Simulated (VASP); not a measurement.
# Br (Immm) in VASP: single point with revPBE

Aim: the single point of Br with revPBE.

Program: VASP 6.6.1. These are calculated values, not measurements. Logs are shortened: lines on timing, memory, paths and dates and some standing lists are left out, and cuts for length are marked.

## (1) The cell of the first run

It takes space group Immm (No. 71, orthorhombic). The conventional cell has a = 2.574 Å, b = 3.440 Å, c = 7.156 Å, α = 90.00°, β = 90.00°, γ = 90.00°. Br (site symmetry mmm) has 4 Br at 2.57 to 3.44 Å within 3.5 Å.

## (2) Single point, revPBE

Input file INCAR:

```
PREC = Accurate ; ENCUT = 500
EDIFF = 1E-6 ; ISMEAR = 0
SIGMA = 0.1 ; LREAL = F
LASPH = T ; NELM = 120
ALGO = Normal ; ISIF = 2
LWAVE = F ; LCHARG = T
GGA = RE ; LELF = T
LVHAR = T ; ISYM = 0
NBANDS = 10 ; GGA_COMPAT = F
```

Input file KPOINTS:

```
regular mesh
0
Gamma
  8 8 8
```

Input file POSCAR:

```
Br
1.0
   -1.2867684050      1.7199972000      3.5779911600
    1.2867684050     -1.7199972000      3.5779911600
    1.2867684050      1.7199972000     -3.5779911600
Br
1
Direct
    0.0000000000      0.0000000000      0.0000000000
```

Potentials or basis: VASP PAW PBE potentials, release 64 (Br).

On the command line:

```
cat potpaw_PBE.64/Br/POTCAR > POTCAR
mpirun -np 1 vasp_std > vasp.out
```

OUTCAR:

```text
PREC = Accurate
   ENCUT = 500
   EDIFF = 1E-6
   ISMEAR = 0
   LREAL = F
   LASPH = T
   NELM = 120
   ISIF = 2
   GGA = RE
   ISYM = 0

 ion  position               nearest neighbor table
   1  0.000  0.000  0.000-

IMPORTANT INFORMATION: All symmetrisations will be switched off!
NOSYMM: (Re-)initialisation of all symmetry stuff for point group C_1.

----------------------------------------------------------------------------------------

                                     Primitive cell

  volume of cell :      31.6758

  direct lattice vectors                    reciprocal lattice vectors
    -1.286768405  1.719997200  3.577991160     0.000000000  0.290698148  0.139743218
     1.286768405 -1.719997200  3.577991160     0.388570312  0.000000000  0.139743218
     1.286768405  1.719997200 -3.577991160     0.388570312  0.290698148  0.000000000

  length of vectors
     4.173270185  4.173270185  4.173270185     0.322542370  0.412934685  0.485275489

  position of ions in fractional coordinates (direct lattice)
     0.000000000  0.000000000  0.000000000

  ion indices of the primitive-cell ions
   primitive index   ion index
                 1           1

----------------------------------------------------------------------------------------

 KPOINTS: regular mesh

Automatic generation of k-mesh.
 Grid dimensions read from file:
 generate k-points for:    8    8    8

 Generating k-lattice:

  Cartesian coordinates                     Fractional coordinates (reciprocal lattice)
     0.000000000  0.036337268  0.017467902     0.125000000  0.000000000  0.000000000
     0.048571289  0.000000000  0.017467902     0.000000000  0.125000000 -0.000000000
     0.048571289  0.036337268  0.000000000     0.000000000 -0.000000000  0.125000000

  Length of vectors
     0.040317796  0.051616836  0.060659436

  Shift w.r.t. Gamma in fractional coordinates (k-lattice)
     0.000000000  0.000000000  0.000000000

 Subroutine IBZKPT returns following result:
 ===========================================

 Found    260 irreducible k-points:

 Following reciprocal coordinates:
            Coordinates               Weight
  0.000000  0.000000  0.000000      1.000000
  0.125000  0.000000 -0.000000      2.000000
 -0.000000 -0.125000  0.125000      2.000000
  0.250000  0.000000 -0.000000      2.000000
 -0.000000 -0.250000  0.250000      2.000000
  0.375000  0.000000 -0.000000      2.000000
[... 16 lines left out ...]
  0.125000  0.375000  0.500000      2.000000
[... 25 lines left out ...]
   NFREE  =      0    steps in history (QN), initial steepest desc. (CG)
   ISIF   =      2    stress and relaxation
   ISYM   =      0    0-nonsym 1-usesym 2-fastsym
   POTIM  = 0.5000    time-step for ionic-motion
   TEBEG  =    0.0;   TEEND  =   0.0 temperature during run
   PSTRESS=    0.0 pullay stress
   NELECT =       7.0000    total number of electrons
   NUPDOWN=      -1.0000    fix difference up-down
   EMIN   =  10.00;   EMAX   =-10.00  energy-range for DOS
   EFERMI =   0.00;   METHOD = LEGACY
   ISMEAR =     0;   SIGMA  =   0.10  broadening in eV -4-tet -1-fermi 0-gaus
   EFERMI_NEDOS =   21; number of points for ismear=-14 and -15
   IALGO  =     38    algorithm
   IMIX   =      4    mixing-type and parameters
     AMIX     =   0.40;   BMIX     =  1.00
     AMIX_MAG =   1.60;   BMIX_MAG =  1.00
  volume/ion in A,a.u.               =      31.68       213.76
  Fermi-wavevector in a.u.,A,eV,Ry     =   0.989764  1.870383 13.328717  0.979633
  Thomas-Fermi vector in A             =   2.121386
   LORBIT       =      0    0 simple, 1 ext, 2 COOP (PROOUT), +10 PAW based schemes
   GGA     = RE    functional components
   LHFCALC =     F    Hartree Fock is set to
   AEXX    =    0.0000 exact exchange contribution
   IVDW    =     0    specifies the selected vdW correction
   LEPSILON=     F    determine dielectric tensor
   LRPA    =     F    only Hartree local field effects (RPA)
 non-spin polarized calculation
 Gauss-broadening in eV      SIGMA  =   0.10
  energy-cutoff  :      500.00
  volume of cell :       31.68
 maximum number of plane-waves:       820
   NGX = 15   NGY = 15   NGZ = 15

 number of electron       7.0000000 magnetization

 Free energy of the ion-electron system (eV)
  ---------------------------------------------------
  ext. energy  EPLUGINS =         0.00000000
  ---------------------------------------------------
  free energy    TOTEN  =        -1.33174593 eV

  energy without entropy =       -1.32698095  energy(sigma->0) =       -1.32936344

 E-fermi :   0.2429     XC(G=0):  -7.9551

 val. band max:        0.2326176691   @ k =   0.5000   0.5000  -0.0000
 cond. band min:       0.2660642622   @ k =   0.0000   0.5000   0.1250
 fundamental gap:      0.0334465932
 Fermi energy:         0.2429252619

 k-point     1 :       0.0000    0.0000    0.0000
  band No.  band energies     occupation
      1     -15.4592      2.00000
      2      -1.5997      2.00000
      3      -0.8650      2.00000
      4       4.3050      0.00000
      5       5.9826      0.00000
      6       9.7015      0.00000
      7      12.4984      0.00000
      8      13.3059      0.00000
      9      15.1901      0.00000
     10      20.4361      0.00000
[... 287 lines left out ...]
 k-point    24 :       0.5000    0.1250    0.0000
  band No.  band energies     occupation
      1     -14.7049      2.00000
      2      -3.5369      2.00000
      3      -1.7079      2.00000
      4       2.3589      0.00000
      5       7.5119      0.00000
      6      12.4581      0.00000
      7      15.1588      0.00000
      8      15.9573      0.00000
      9      16.6957      0.00000
     10      18.9657      0.00000

 [... further k-points ...]

------------------------ aborting loop because EDIFF is reached ----------------------------------------

  FORCE on cell =-STRESS in cart. coord.  units (eV):
  Direction    XX          YY          ZZ          XY          YZ          ZX
  --------------------------------------------------------------------------------------
  -------------------------------------------------------------------------------------
  Total        0.4620431      0.4221746      0.4590609     -0.0000007     -0.0000011     -0.0000014
  in kB       23.3703749     21.3538081     23.2195328     -0.0000344     -0.0000573     -0.0000705
  external PRESSURE =      22.6479053 kB  Pullay stress =       0.0000000 kB

 VOLUME and BASIS-vectors are now :
 -----------------------------------------------------------------------------
  energy-cutoff  :      500.00
  volume of cell :       31.68
      direct lattice vectors                 reciprocal lattice vectors
    -1.286768405  1.719997200  3.577991160     0.000000000  0.290698148  0.139743218
     1.286768405 -1.719997200  3.577991160     0.388570312  0.000000000  0.139743218
     1.286768405  1.719997200 -3.577991160     0.388570312  0.290698148  0.000000000

 POSITION                                       TOTAL-FORCE (eV/Angst)
 -----------------------------------------------------------------------------------
      0.00000      0.00000      0.00000         0.000000     -0.000001      0.000000
 -----------------------------------------------------------------------------------
    total drift:                                0.000000     -0.000001      0.000000

  FREE ENERGIE OF THE ION-ELECTRON SYSTEM (eV)
  ---------------------------------------------------
  free  energy   TOTEN  =        -1.3317459259 eV

  energy  without entropy=       -1.3269809544  energy(sigma->0) =       -1.32936344
```

OSZICAR:

```text
N       E                     dE             d eps       ncg     rms          rms(c)
DAV:   1     0.222590428920E+02    0.22259E+02   -0.27325E+03  5208   0.509E+02
DAV:   2    -0.408847107499E+00   -0.22668E+02   -0.22032E+02  6752   0.959E+01
DAV:   3    -0.138247060111E+01   -0.97362E+00   -0.95495E+00  6460   0.188E+01
DAV:   4    -0.138622448296E+01   -0.37539E-02   -0.37530E-02  6542   0.138E+00
DAV:   5    -0.138623632457E+01   -0.11842E-04   -0.11841E-04  6396   0.714E-02    0.548E+00
DAV:   6    -0.134583137661E+01    0.40405E-01   -0.28398E-02  5818   0.937E-01    0.341E+00
DAV:   7    -0.133231078441E+01    0.13521E-01   -0.53904E-02  5846   0.133E+00    0.227E-01
DAV:   8    -0.133178959376E+01    0.52119E-03   -0.39625E-03  5690   0.380E-01    0.539E-02
DAV:   9    -0.133173659936E+01    0.52994E-04   -0.84172E-05  6386   0.605E-02    0.240E-02
DAV:  10    -0.133174662083E+01   -0.10021E-04   -0.51851E-05  5710   0.438E-02    0.123E-02
DAV:  11    -0.133174592594E+01    0.69489E-06   -0.48054E-06  5886   0.131E-02
   1 F= -.13317459E+01 E0= -.13293634E+01  d E =-.476497E-02
```

stdout:

```text
POSCAR found type information on POSCAR Br
 POSCAR found :  1 types and       1 ions
 scaLAPACK will be used
 -----------------------------------------------------------------------------
|                                                                             |
|                                                                             |
|     You enforced a specific xc type in the INCAR file but a different       |
|     I HOPE YOU KNOW WHAT YOU ARE DOING!                                     |
|                                                                             |
 -----------------------------------------------------------------------------

 LDA part: xc-table for (Slater+PW92), standard interpolation
 POSCAR, INCAR and KPOINTS ok, starting setup
 FFT: planning ... GRIDC
 FFT: planning ... GRID_SOFT
 FFT: planning ... GRID
 WAVECAR not read
 entering main loop
```

Run time: 2 min. Hardware: 1 thread of AMD EPYC 7R43 (Zen 3), shared host; peak memory 0.18 GiB.

Results:

| Item | Value |
| --- | --- |
| Free energy | -1.3317 eV |
| Pressure | 2.3 GPa |
| Band gap on the k mesh | zero (an odd number of electrons rules out a gap without spin polarisation) |

Stress tensor (GPa, compression positive):
```
2.34 0.00 0.00
0.00 2.14 0.00
0.00 0.00 2.32
```

Caveat: the PAW data sets were made with another functional, which shifts forces and pressure a little; an odd number of electrons without spin polarisation forces a metal; a magnetic or distorted state may lie lower.

The gap in the log of VASP goes by the Fermi energy; the results here count the filled bands.